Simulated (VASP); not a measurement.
Set up this calculation in VASP 6.6.1, as the native input.

```
Task                   : single point
Functional             : LDA
Potentials or basis    : VASP PAW LDA potentials, release 64 (Al, Ga_d, N)
Cutoff                 : 600 eV
k mesh                 : 7 × 7 × 2
Occupations            : gaussian, width 0.05 eV
Spin                   : no spin polarisation
Dipole correction      : no
Further INCAR settings : ALGO = Normal; EDIFF = 1e-06; NBANDS = 51
```

The structure of AlGaN2 lies in POSCAR:

```
AlGaN2
1.0
   -3.1152864692      0.0000000000      0.0000000000
    0.0000000000     -3.1152864692      0.0000000000
    0.0000000000     -0.3115286469     13.1529905387
Al Ga N
3 3 6
Direct
    0.5000000000      0.4876633333      0.1233666667
    0.5000000000      0.4543300000      0.4567000000
    0.5000000000      0.4209966667      0.7900333333
    1.0000000000      0.9709966667      0.2900333333
    1.0000000000      0.9376633333      0.6233666667
    1.0000000000      0.9043300000      0.9567000000
    0.5000000000      0.9796616225      0.2033837749
    0.5000000000      0.9463282892      0.5367171082
    0.5000000000      0.9129949558      0.8700504416
    0.0000000000      0.4956650442      0.0433495584
    0.0000000000      0.4623317108      0.3766828918
    0.0000000000      0.4289983775      0.7100162251
```

This cell differs from its parent crystal: the part above a cut slid along it.

These files were run (other wordings do the same):

INCAR

```
ALGO = Normal
EDIFF = 1E-6
ENCUT = 600
GGA = CA
GGA_COMPAT = F
ISIF = 2
ISMEAR = 0
LASPH = T
LCHARG = F
LREAL = F
LWAVE = F
NBANDS = 51
NELM = 120
PREC = Accurate
SIGMA = 0.05
```

KPOINTS

```
k-points
0
Gamma
  7 7 2
```

Potentials or basis: VASP PAW LDA potentials, release 64 (Al, Ga_d, N).

Run with:

```sh
$ cat potpaw_LDA.64/Al/POTCAR potpaw_LDA.64/Ga_d/POTCAR potpaw_LDA.64/N/POTCAR > POTCAR
$ mpirun -np 1 vasp_std > vasp.out
```

Results of the run:

```
Pressure               : 3.4 GPa
Largest force          : 5.237 eV/Å
Band gap on the k mesh : 3.02 eV
```

Caveat: the cell differs from its parent crystal (the part above a cut slid along it); the cell stands under pressure; forces of over 1 eV/Å act on the atoms, so gaps and moduli don't describe the material at rest.

Run time: 6.6 min on 1 thread of Oxide Virtual Turin-like Processor (shared host), peak memory 0.32 GiB.
